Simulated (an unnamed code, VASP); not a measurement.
## One calculation of C, two programs

```
CELL_PARAMETERS angstrom
0.00000 1.79793 1.77638
1.79793 0.00000 1.77638
1.79793 1.79793 0.00000
ATOMIC_POSITIONS crystal
C 0.00000 0.00000 0.00000
C 0.25000 0.25000 0.25000
```

Change from the starting cell: epitaxial_xy strain +1.0%.

Alike in both runs: task single point; functional HSE06; k mesh 8 × 8 × 8; no spin polarisation.

|  | VASP | unnamed code |
| --- | --- | --- |
| version | VASP 6.6.1 | unnamed code |
| potentials or method | VASP PAW PBE potentials, release 64 (C) | plane waves, PAW |
| plane-wave cutoff (eV) | 520 | 420 |
| occupations | gaussian, width 0.01 eV | fixed |
| valence electrons in the cell | 8 | 8 |

VASP gave:

| Property | Result |
| --- | --- |
| gap on the k mesh at the Fermi level (eV) | 4.93 |
| pressure (GPa) | -12.7 |
| traceless stress, the component that is largest in VASP (GPa) | 7.68 |

**Question.** Estimate the unnamed code's values.

**Answer.** gap on the k mesh at the Fermi level (eV): 4.93; pressure (GPa): -13.5; traceless stress, the component that is largest in VASP (GPa): 7.68.

The unnamed code's warnings: stress exchange threshold loose, stress scf threshold loose.

Cost of the runs:

- unnamed code: 16 s of wall time on 1 NVIDIA H100 GPU, with 2 threads of an AMD EPYC 7R13 (Zen 3).

Each run was timed once on a shared host, so it is rough. A time includes anything else that the run computed. The unnamed code was a development build. These times show the scale of the cost.
